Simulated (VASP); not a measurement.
# SrB6 (P1) in VASP: single point with LDA

Aim: the single point of SrB6 with LDA.

All numbers are computed with VASP 6.6.1; they aren't measurements. Logs are shortened: lines on timing, memory, paths and dates and some standing lists are left out, and cuts for length are marked.

## Step 1: The cell of the first run

The typed cell holds 7 atoms: a = 4.040 Å, b = 4.187 Å, c = 4.228 Å, α = 91.73°, β = 90.61°, γ = 86.09°.

## Step 2: Single point, LDA

Input file INCAR:

```
SYSTEM = SrB6
PREC = Accurate
ENCUT = 500
EDIFF = 1E-6
ISMEAR = 1
SIGMA = 0.032
LREAL = .FALSE.
LASPH = .TRUE.
NELM = 120
ALGO = Normal
ISIF = 2
LWAVE = .FALSE.
LCHARG = .FALSE.
NBANDS = 23
GGA_COMPAT = .FALSE.
```

Input file KPOINTS:

```
Automatic mesh
0
Gamma
  5 4 4
  0.5 0 0
```

Input file POSCAR:

```
SrB6
1.0
    4.0376373500      0.1401568800     -0.0210526200
    0.1401568800      4.1839913700     -0.0630457200
   -0.0210526200     -0.0630457200      4.2275795500
Sr B
1 6
Direct
    0.0200560000      0.9741200000      0.9660320000
    0.4903470000      0.4838420000      0.2658390000
    0.5330220000      0.4408010000      0.8129090000
    0.1804090000      0.4592570000      0.5027470000
    0.7972500000      0.5123640000      0.4698860000
    0.5020990000      0.2053750000      0.4522760000
    0.4941720000      0.7542120000      0.5425340000
```

Potentials or basis: VASP PAW LDA potentials, release 64 (Sr_sv, B).

Command:

```bash
$ cat potpaw_LDA.64/Sr_sv/POTCAR potpaw_LDA.64/B/POTCAR > POTCAR
$ mpirun -np 1 vasp_std > vasp.out
```

OUTCAR:

```text
SYSTEM = SrB6
   PREC = Accurate
   ENCUT = 500
   EDIFF = 1E-6
   ISMEAR = 1
   LREAL = .FALSE.
   LASPH = .TRUE.
   NELM = 120
   ISIF = 2

 ion  position               nearest neighbor table
   1  0.020  0.974  0.966-   7 2.73   3 2.76   4 2.91   7 2.94   4 2.97   5 2.98   2 3.00   6 3.00
                             3 3.00   3 3.03   6 3.04   4 3.09   5 3.10   3 3.12   6 3.13   5 3.15
   2  0.490  0.484  0.266-   6 1.42   5 1.51   7 1.60   4 1.62   3 1.93   1 3.00   1 3.16   1 3.18
                             1 3.35
   3  0.533  0.441  0.813-   7 1.76   6 1.80   5 1.85   4 1.93   2 1.93   1 2.76   1 3.00   1 3.03
                             1 3.12
   4  0.180  0.459  0.503-   5 1.55   2 1.62   6 1.63   7 1.83   3 1.93   1 2.91   1 2.97   1 3.09
                             1 3.21
   5  0.797  0.512  0.470-   2 1.51   4 1.55   7 1.56   6 1.81   3 1.85   1 2.98   1 3.10   1 3.15
                             1 3.20
   6  0.502  0.205  0.452-   2 1.42   4 1.63   3 1.80   5 1.81   7 1.94   1 3.00   1 3.04   1 3.13
                             1 3.15
   7  0.494  0.754  0.543-   5 1.56   2 1.60   3 1.76   4 1.83   6 1.94   1 2.73   1 2.94   1 3.20
                             1 3.44

  LATTYP: Found a triclinic cell.
 ALAT       =     4.1868129285
 B/A-ratio  =     0.9649640772
 C/A-ratio  =     1.0098617035
 COS(alpha) =     0.0107036737
 COS(beta)  =     0.0301240545
 COS(gamma) =     0.0682015067

  Lattice vectors:

 A1 = (   0.1401568800,   4.1839913700,  -0.0630457200)
 A2 = (   4.0376373500,   0.1401568800,  -0.0210526200)
 A3 = (   0.0210526200,   0.0630457200,  -4.2275795500)

Analysis of symmetry for initial positions (statically):
=====================================================================
 Subroutine PRICEL returns:
 Original cell was already a primitive cell.

 Routine SETGRP: Setting up the symmetry group for a
 triclinic supercell.

 Subroutine GETGRP returns: Found  1 space group operations
 (whereof  1 operations were pure point group operations)
 out of a pool of  2 trial point group operations.

The static configuration has the point symmetry C_1 .

Analysis of symmetry for dynamics (positions and initial velocities):
=====================================================================
 Subroutine PRICEL returns:
 Original cell was already a primitive cell.

 Routine SETGRP: Setting up the symmetry group for a
 triclinic supercell.

 Subroutine GETGRP returns: Found  1 space group operations
 (whereof  1 operations were pure point group operations)
 out of a pool of  2 trial point group operations.

The dynamic configuration has the point symmetry C_1 .
[... 115 lines left out ...]
   ISIF   =      2    stress and relaxation
   ISYM   =      2    0-nonsym 1-usesym 2-fastsym
   POTIM  = 0.5000    time-step for ionic-motion
   TEBEG  =    0.0;   TEEND  =   0.0 temperature during run
   PSTRESS=    0.0 pullay stress
   NELECT =      28.0000    total number of electrons
   NUPDOWN=      -1.0000    fix difference up-down
   EMIN   =  10.00;   EMAX   =-10.00  energy-range for DOS
   EFERMI =   0.00;   METHOD = LEGACY
   ISMEAR =     1;   SIGMA  =   0.03  broadening in eV -4-tet -1-fermi 0-gaus
   EFERMI_NEDOS =   21; number of points for ismear=-14 and -15
   IALGO  =     38    algorithm
   IMIX   =      4    mixing-type and parameters
     AMIX     =   0.40;   BMIX     =  1.00
     AMIX_MAG =   1.60;   BMIX_MAG =  1.00
  volume/ion in A,a.u.               =      10.19        68.75
  Fermi-wavevector in a.u.,A,eV,Ry     =   1.198749  2.265307 19.551558  1.436999
  Thomas-Fermi vector in A             =   2.334630
   LORBIT       =      0    0 simple, 1 ext, 2 COOP (PROOUT), +10 PAW based schemes
   GGA     = CA    functional components
   LHFCALC =     F    Hartree Fock is set to
   AEXX    =    0.0000 exact exchange contribution
   IVDW    =     0    specifies the selected vdW correction
   LEPSILON=     F    determine dielectric tensor
   LRPA    =     F    only Hartree local field effects (RPA)
 non-spin polarized calculation
 Methfessel and Paxton  Order N= 1 SIGMA  =   0.03
  energy-cutoff  :      500.00
  volume of cell :       71.32
 maximum number of plane-waves:      1824
 NGX is ok and might be reduce to    30

 number of electron      28.0000000 magnetization

 Free energy of the ion-electron system (eV)
  ---------------------------------------------------
  ext. energy  EPLUGINS =         0.00000000
  ---------------------------------------------------
  free energy    TOTEN  =       -46.11463098 eV

  energy without entropy =      -46.11470914  energy(sigma->0) =      -46.11465703

 E-fermi :   4.7108     XC(G=0): -10.9942

 val. band max:        4.6897546111   @ k =   0.5000  -0.0000  -0.0000
 cond. band min:       4.8044646712   @ k =   0.5000   0.5000   0.5000
 fundamental gap:      0.1147100602
 Fermi energy:         4.7107801792

 k-point     1 :       0.1000   -0.0000    0.0000
  band No.  band energies     occupation
      1     -29.7504      2.00000
      2     -11.9746      2.00000
      3     -11.9532      2.00000
      4     -11.9099      2.00000
      5     -10.2727      2.00000
      6      -3.3730      2.00000
[... 613 lines left out ...]
     22      11.9604      0.00000
     23      12.6082      0.00000

 [... further k-points ...]

------------------------ aborting loop because EDIFF is reached ----------------------------------------

  FORCE on cell =-STRESS in cart. coord.  units (eV):
  Direction    XX          YY          ZZ          XY          YZ          ZX
  --------------------------------------------------------------------------------------
  -------------------------------------------------------------------------------------
  Total        9.0603221      6.9442754      2.3194670     -5.8835310     -1.2689614      1.0395057
  in kB      203.5431005    156.0054186     52.1075854   -132.1754483    -28.5076338     23.3528364
  external PRESSURE =     137.2187015 kB  Pullay stress =       0.0000000 kB

 VOLUME and BASIS-vectors are now :
 -----------------------------------------------------------------------------
  energy-cutoff  :      500.00
  volume of cell :       71.32
      direct lattice vectors                 reciprocal lattice vectors
     4.037637350  0.140156880 -0.021052620     0.247963141 -0.008289617  0.001111191
     0.140156880  4.183991370 -0.063045720    -0.008289617  0.239337078  0.003527943
    -0.021052620 -0.063045720  4.227579550     0.001111191  0.003527943  0.236600117

 POSITION                                       TOTAL-FORCE (eV/Angst)
 -----------------------------------------------------------------------------------
      0.19717      4.01762      4.02214        -0.130189      0.084647      0.624962
      2.04206      2.07636      1.08303        -1.212911      3.065488    -10.736970
      2.19682      1.86776      3.39763        -1.713274      1.819769      0.038890
      0.78221      1.91512      2.09265         2.407996      2.042412      0.813536
      3.28093      2.22584      1.93739         1.502323     -3.027946      3.268706
      2.04656      0.90115      1.88851         0.920028     -8.047142      6.783195
      2.08957      3.19067      2.23565        -1.773973      4.062774     -0.792318
 -----------------------------------------------------------------------------------
    total drift:                                0.000120     -0.000147      0.000592

  FREE ENERGIE OF THE ION-ELECTRON SYSTEM (eV)
  ---------------------------------------------------
  free  energy   TOTEN  =       -46.1146309803 eV

  energy  without entropy=      -46.1147091389  energy(sigma->0) =      -46.11465703
```

Run time: 47 s. Hardware: 1 thread of Intel Xeon 8481C, shared host; peak memory 0.19 GiB.

Results:

| Property | Result |
| --- | --- |
| Free energy | -46.1146 eV |
| Pressure | 13.7 GPa |
| Largest force | 11.232 eV/Å |
| Band gap on the k mesh | zero (bands 14 and 15 overlap by 0.11 eV) |

Forces on the atoms (eV/Å):
```
Sr   -0.130   0.085   0.625
B    -1.213   3.065 -10.737
B    -1.713   1.820   0.039
B     2.408   2.042   0.814
B     1.502  -3.028   3.269
B     0.920  -8.047   6.783
B    -1.774   4.063  -0.792
```

Stress tensor (GPa, compression positive):
```
 20.35 -13.22   2.34
-13.22  15.60  -2.85
  2.34  -2.85   5.21
```

Caveat: the k points lie up to 0.38 Å⁻¹ apart; forces of over 1 eV/Å act on the atoms, so gaps and moduli don't describe the material at rest.

The gap in the log of VASP goes by the Fermi energy; the results here count the filled bands.